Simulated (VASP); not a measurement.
# InPd (P4/mmm) in VASP: a series of runs

InPd is run at these levels: LDA; tasks: single point.

All numbers are computed with VASP 6.6.1; they aren't measurements. Logs are shortened: lines on timing, memory, paths and dates and some standing lists are left out, and cuts for length are marked.

### Step 1. The cell of the first run

The structure is tetragonal, space group P4/mmm (No. 123). Conventional cell: a = 3.297 Å, b = 3.297 Å, c = 3.223 Å, α = 90.00°, β = 90.00°, γ = 90.00°. In (site symmetry 4/mmm) has 8 Pd at 2.83 Å and 6 In at 3.22 to 3.30 Å within 3.7 Å. Pd (site symmetry 4/mmm) has 8 In at 2.83 Å and 6 Pd at 3.22 to 3.30 Å within 3.7 Å.

### Step 2. Single point, LDA (z stretched by -1.5 % at fixed volume)

The input, INCAR:

```
SYSTEM = InPd
PREC = Accurate
ENCUT = 520
EDIFF = 1E-6
ISMEAR = -1
SIGMA = 0.03
LREAL = .FALSE.
LASPH = .TRUE.
NELM = 60
ALGO = Normal
ISIF = 2
LWAVE = .FALSE.
LCHARG = .FALSE.
GGA = CA
NBANDS = 18
```

The input, KPOINTS:

```
Automatic mesh
0
G
  13 13 13
  0 0 0
```

The input, POSCAR:

```
InPd
1.0
    3.2967034778      0.0000000000      0.0000000000
    0.0000000000      3.2967034778      0.0000000000
    0.0000000000      0.0000000000      3.2228065083
In Pd
1 1
Direct
    0.0000000000      0.0000000000      0.0000000000
    0.5000000000      0.5000000000      0.5000000000
```

Potentials or basis: VASP PAW LDA potentials, release 64 (In_d, Pd).

Launch:

```sh
> cat potpaw_LDA.64/In_d/POTCAR potpaw_LDA.64/Pd/POTCAR > POTCAR
> mpirun -np 1 vasp_std > vasp.out
```

OUTCAR:

```text
SYSTEM = InPd
   PREC = Accurate
   ENCUT = 520
   EDIFF = 1E-6
   ISMEAR = -1
   LREAL = .FALSE.
   LASPH = .TRUE.
   NELM = 60
   ISIF = 2
   GGA = CA

 ion  position               nearest neighbor table
   1  0.000  0.000  0.000-   2 2.83   2 2.83   2 2.83   2 2.83   2 2.83   2 2.83   2 2.83   2 2.83

   2  0.500  0.500  0.500-   1 2.83   1 2.83   1 2.83   1 2.83   1 2.83   1 2.83   1 2.83   1 2.83

  LATTYP: Found a simple tetragonal cell.
 ALAT       =     3.2967034778
 C/A-ratio  =     0.9775845871

  Lattice vectors:

 A1 = (   3.2967034778,   0.0000000000,   0.0000000000)
 A2 = (   0.0000000000,   3.2967034778,   0.0000000000)
 A3 = (   0.0000000000,   0.0000000000,   3.2228065083)

Analysis of symmetry for initial positions (statically):
=====================================================================
 Subroutine PRICEL returns:
 Original cell was already a primitive cell.

 Routine SETGRP: Setting up the symmetry group for a
 simple tetragonal supercell.

 Subroutine GETGRP returns: Found 16 space group operations
 (whereof 16 operations were pure point group operations)
 out of a pool of 16 trial point group operations.

The static configuration has the point symmetry D_4h.

Analysis of symmetry for dynamics (positions and initial velocities):
=====================================================================
 Subroutine PRICEL returns:
 Original cell was already a primitive cell.

 Routine SETGRP: Setting up the symmetry group for a
 simple tetragonal supercell.

 Subroutine GETGRP returns: Found 16 space group operations
 (whereof 16 operations were pure point group operations)
 out of a pool of 16 trial point group operations.

The dynamic configuration has the point symmetry D_4h.

 Subroutine INISYM returns: Found 16 space group operations
 (whereof 16 operations are pure point group operations),
 and found     1 'primitive' translations

----------------------------------------------------------------------------------------

                                     Primitive cell

  volume of cell :      35.0263

  direct lattice vectors                    reciprocal lattice vectors
     3.296703478  0.000000000  0.000000000     0.303333317  0.000000000  0.000000000
     0.000000000  3.296703478  0.000000000     0.000000000  0.303333317  0.000000000
     0.000000000  0.000000000  3.222806508     0.000000000  0.000000000  0.310288563

  length of vectors
     3.296703478  3.296703478  3.222806508     0.303333317  0.303333317  0.310288563

  position of ions in fractional coordinates (direct lattice)
     0.000000000  0.000000000  0.000000000
     0.500000000  0.500000000  0.500000000

  ion indices of the primitive-cell ions
   primitive index   ion index
                 1           1
                 2           2

----------------------------------------------------------------------------------------

 KPOINTS: Automatic mesh

Automatic generation of k-mesh.
 Grid dimensions read from file:
 generate k-points for:   13   13   13

 Generating k-lattice:

  Cartesian coordinates                     Fractional coordinates (reciprocal lattice)
     0.023333332  0.000000000  0.000000000     0.076923077  0.000000000  0.000000000
     0.000000000  0.023333332  0.000000000     0.000000000  0.076923077  0.000000000
     0.000000000  0.000000000  0.023868351     0.000000000  0.000000000  0.076923077

  Length of vectors
     0.023333332  0.023333332  0.023868351

  Shift w.r.t. Gamma in fractional coordinates (k-lattice)
     0.000000000  0.000000000  0.000000000

 Subroutine IBZKPT returns following result:
 ===========================================

 Found    196 irreducible k-points:

 Following reciprocal coordinates:
            Coordinates               Weight
  0.000000  0.000000  0.000000      1.000000
  0.076923  0.000000  0.000000      4.000000
  0.153846  0.000000  0.000000      4.000000
  0.230769  0.000000  0.000000      4.000000
  0.307692  0.000000  0.000000      4.000000
  0.384615  0.000000  0.000000      4.000000
[... 16 lines left out ...]
  0.307692  0.307692  0.000000      4.000000
  0.384615  0.307692  0.000000      8.000000
 [... further k-points ...]
   k-points           NKPTS =    196   k-points in BZ     NKDIM =    196   number of bands    NBANDS=     18
   number of dos      NEDOS =    301   number of ions     NIONS =      2
   total plane-waves  NPLWV =  18816
   dimension x,y,z NGX =    28 NGY =   28 NGZ =   24
   dimension x,y,z NGXF=    56 NGYF=   56 NGZF=   48
   ions per type =               1   1
   NGX,Y,Z   is equivalent  to a cutoff of  14.12, 14.12, 12.38 a.u.
   NGXF,Y,Z  is equivalent  to a cutoff of  28.24, 28.24, 24.76 a.u.
 SYSTEM =  InPd
   PREC   = accura    normal or accurate (medium, high low for compatibility)
   ISTART =      0    job   : 0-new  1-cont  2-samecut
   ICHARG =      2    charge: 1-file 2-atom 10-const
   ISPIN  =      1    spin polarized calculation?
   LNONCOLLINEAR =      F non collinear calculations
   LSORBIT =      F    spin-orbit coupling
   LASPH  =      T    aspherical Exc in radial PAW
   ENCUT  =  520.0 eV  38.22 Ry    6.18 a.u.   6.13  6.13  5.99*2*pi/ulx,y,z
   NELM   =     60;   NELMIN=  2; NELMDL= -5     # of ELM steps
   EDIFF  = 0.1E-05   stopping-criterion for ELM
   LREAL  =      F    real-space projection
   EDIFFG = 0.1E-04   stopping-criterion for IOM
   NSW    =      0    number of steps for IOM
   IBRION =     -1    ionic relax: 0-MD 1-quasi-New 2-CG
   NFREE  =      0    steps in history (QN), initial steepest desc. (CG)
   ISIF   =      2    stress and relaxation
   ISYM   =      2    0-nonsym 1-usesym 2-fastsym
   POTIM  = 0.5000    time-step for ionic-motion
   TEBEG  =    0.0;   TEEND  =   0.0 temperature during run
   PSTRESS=    0.0 pullay stress
   NELECT =      23.0000    total number of electrons
   NUPDOWN=      -1.0000    fix difference up-down
   EMIN   =  10.00;   EMAX   =-10.00  energy-range for DOS
   EFERMI =   0.00;   METHOD = LEGACY
   ISMEAR =    -1;   SIGMA  =   0.03  broadening in eV -4-tet -1-fermi 0-gaus
   EFERMI_NEDOS =   21; number of points for ismear=-14 and -15
   IALGO  =     38    algorithm
   IMIX   =      4    mixing-type and parameters
     AMIX     =   0.40;   BMIX     =  1.00
     AMIX_MAG =   1.60;   BMIX_MAG =  1.00
  volume/ion in A,a.u.               =      17.51       118.18
  Fermi-wavevector in a.u.,A,eV,Ry     =   1.422938  2.688964 27.548447  2.024754
  Thomas-Fermi vector in A             =   2.543589
   LORBIT       =      0    0 simple, 1 ext, 2 COOP (PROOUT), +10 PAW based schemes
   GGA     = CA    functional components
   LHFCALC =     F    Hartree Fock is set to
   AEXX    =    0.0000 exact exchange contribution
   IVDW    =     0    specifies the selected vdW correction
   LEPSILON=     F    determine dielectric tensor
   LRPA    =     F    only Hartree local field effects (RPA)
 non-spin polarized calculation
  energy-cutoff  :      520.00
  volume of cell :       35.03
 maximum number of plane-waves:       957
 NGX is ok and might be reduce to    28

 number of electron      23.0000007 magnetization

 Free energy of the ion-electron system (eV)
  ---------------------------------------------------
  ext. energy  EPLUGINS =         0.00000000
  ---------------------------------------------------
  free energy    TOTEN  =       -10.76320598 eV

  energy without entropy =      -10.76001298  energy(sigma->0) =      -10.76160948

 E-fermi :  10.2717     XC(G=0): -12.5384

 val. band max:       10.2641188772   @ k =   0.3846   0.1538   0.3846
 cond. band min:      10.2768944045   @ k =   0.3846   0.1538   0.3077
 fundamental gap:      0.0127755273
 Fermi energy:        10.2717357362

 k-point     1 :       0.0000    0.0000    0.0000
  band No.  band energies     occupation
      1      -4.6646      2.00000
      2      -4.6280      2.00000
      3      -4.2429      2.00000
      4      -4.2271      2.00000
      5      -4.2271      2.00000
      6       0.1161      2.00000
[... 10 lines left out ...]
     17      21.1513      0.00000
     18      26.1258      0.00000

 k-point     2 :       0.0769    0.0000    0.0000
  band No.  band energies     occupation
      1      -4.6585      2.00000
      2      -4.6114      2.00000
      3      -4.2486      2.00000
      4      -4.2328      2.00000
      5      -4.2253      2.00000
      6       0.2088      2.00000
[... 10 lines left out ...]
     17      21.2919      0.00000
     18      25.9370      0.00000

 k-point     3 :       0.1538    0.0000    0.0000
  band No.  band energies     occupation
      1      -4.6466      2.00000
      2      -4.5608      2.00000
      3      -4.2643      2.00000
      4      -4.2484      2.00000
      5      -4.2204      2.00000
      6       0.4863      2.00000
[... 10 lines left out ...]
     17      22.7811      0.00000
     18      25.4819      0.00000

 k-point     4 :       0.2308    0.0000    0.0000
  band No.  band energies     occupation
      1      -4.6327      2.00000
      2      -4.4868      2.00000
      3      -4.2864      2.00000
      4      -4.2703      2.00000
      5      -4.2134      2.00000
      6       0.9459      2.00000
[... 10 lines left out ...]
     17      24.9383      0.00000
     18      25.0232      0.00000

 k-point     5 :       0.3077    0.0000    0.0000
  band No.  band energies     occupation
      1      -4.6187      2.00000
      2      -4.4078      2.00000
      3      -4.3097      2.00000
      4      -4.2934      2.00000
      5      -4.2060      2.00000
      6       1.5801      2.00000
[... 10 lines left out ...]
     17      23.8373      0.00000
     18      24.2748      0.00000

 k-point     6 :       0.3846    0.0000    0.0000
  band No.  band energies     occupation
      1      -4.6072      2.00000
      2      -4.3425      2.00000
      3      -4.3290      2.00000
      4      -4.3125      2.00000
      5      -4.1999      2.00000
      6       2.3702      2.00000
[... 10 lines left out ...]
     17      22.3757      0.00000
     18      22.9749      0.00000

 k-point     7 :       0.4615    0.0000    0.0000
  band No.  band energies     occupation
      1      -4.6007      2.00000
      2      -4.3398      2.00000
      3      -4.3232      2.00000
      4      -4.3057      2.00000
      5      -4.1964      2.00000
      6       3.2467      2.00000
[... 10 lines left out ...]
     17      21.1260      0.00000
     18      21.6254      0.00000

 k-point     8 :       0.0769    0.0769    0.0000
  band No.  band energies     occupation
      1      -4.6507      2.00000
      2      -4.5967      2.00000
      3      -4.2549      2.00000
      4      -4.2345      2.00000
      5      -4.2279      2.00000
      6       0.3011      2.00000
[... 10 lines left out ...]
     17      21.3416      0.00000
     18      25.5797      0.00000
[... 229 lines left out ...]
     17      24.1311      0.00000
     18      24.9712      0.00000

 k-point    20 :       0.3077    0.2308    0.0000
  band No.  band energies     occupation
      1      -4.5510      2.00000
      2      -4.4010      2.00000
      3      -4.3072      2.00000
      4      -4.3047      2.00000
      5      -4.2636      2.00000
      6       2.2885      2.00000
[... 10 lines left out ...]
     17      23.6595      0.00000
     18      24.6679      0.00000

 k-point    21 :       0.3846    0.2308    0.0000
  band No.  band energies     occupation
      1      -4.5386      2.00000
      2      -4.4329      2.00000
      3      -4.3255      2.00000
      4      -4.2670      2.00000
      5      -4.2440      2.00000
      6       2.9503      2.00000
[... 10 lines left out ...]
     17      23.1388      0.00000
     18      23.4222      0.00000

 k-point    22 :       0.4615    0.2308    0.0000
  band No.  band energies     occupation
      1      -4.5323      2.00000
      2      -4.4507      2.00000
      3      -4.3378      2.00000
      4      -4.2683      2.00000
      5      -4.2076      2.00000
      6       3.5449      2.00000
[... 10 lines left out ...]
     17      22.4631      0.00000
     18      22.8405      0.00000

 k-point    23 :       0.3077    0.3077    0.0000
  band No.  band energies     occupation
      1      -4.5297      2.00000
      2      -4.4482      2.00000
      3      -4.3155      2.00000
      4      -4.2894      2.00000
      5      -4.2378      2.00000
      6       2.7809      2.00000
[... 10 lines left out ...]
     17      23.1841      0.00000
     18      24.3087      0.00000

 k-point    24 :       0.3846    0.3077    0.0000
  band No.  band energies     occupation
      1      -4.5165      2.00000
      2      -4.4863      2.00000
      3      -4.3330      2.00000
      4      -4.3022      2.00000
      5      -4.1761      2.00000
      6       3.3071      2.00000
[... 10 lines left out ...]
     17      22.7148      0.00000
     18      23.6242      0.00000

 [... further k-points ...]

------------------------ aborting loop because EDIFF is reached ----------------------------------------

  FORCE on cell =-STRESS in cart. coord.  units (eV):
  Direction    XX          YY          ZZ          XY          YZ          ZX
  --------------------------------------------------------------------------------------
  -------------------------------------------------------------------------------------
  Total       -1.4733819     -1.4733819     -1.3505674      0.0000000     -0.0000000      0.0000000
  in kB      -67.3956544    -67.3956544    -61.7778562      0.0000000     -0.0000000      0.0000000
  external PRESSURE =     -65.5230550 kB  Pullay stress =       0.0000000 kB

 VOLUME and BASIS-vectors are now :
 -----------------------------------------------------------------------------
  energy-cutoff  :      520.00
  volume of cell :       35.03
      direct lattice vectors                 reciprocal lattice vectors
     3.296703478  0.000000000  0.000000000     0.303333317  0.000000000  0.000000000
     0.000000000  3.296703478  0.000000000     0.000000000  0.303333317  0.000000000
     0.000000000  0.000000000  3.222806508     0.000000000  0.000000000  0.310288563

 POSITION                                       TOTAL-FORCE (eV/Angst)
 -----------------------------------------------------------------------------------
      0.00000      0.00000      0.00000         0.000000      0.000000      0.000000
      1.64835      1.64835      1.61140         0.000000      0.000000      0.000000
 -----------------------------------------------------------------------------------
    total drift:                               -0.000000      0.000000      0.000000

  FREE ENERGIE OF THE ION-ELECTRON SYSTEM (eV)
  ---------------------------------------------------
  free  energy   TOTEN  =       -10.7632059802 eV

  energy  without entropy=      -10.7600129797  energy(sigma->0) =      -10.76160948
```

It took 99 s on 1 thread of Intel Xeon Platinum 8259CL at 2.50GHz (Skylake/Cascade Lake), shared host; peak memory 0.24 GiB.

Results:

```yaml
Free_energy: -10.7632 eV
Pressure: -6.6 GPa
Band_gap_on_the_k_mesh: zero (an odd number of electrons rules out a gap without spin polarisation)
```

Levels at points of the mesh, in eV from the Fermi level:
| k point | band 8 | band 9 | band 10 | band 11 | band 12 | band 13 | band 14 | band 15 | band 16 | band 17 |
| --- | --- | --- | --- | --- | --- | --- | --- | --- | --- | --- |
| (0.00, 0.00, 0.00) | -3.83 | -2.36 | -2.29 | -2.29 | 3.88 | 3.88 | 4.52 | 9.14 | 10.51 | 10.88 |

Caveat: the cell stands under tension; spin-orbit coupling is left out, which moves the levels of the heavy elements.

(Continued in part 2 of 2.)

The gap in the log of VASP goes by the Fermi energy; the results here count the filled bands.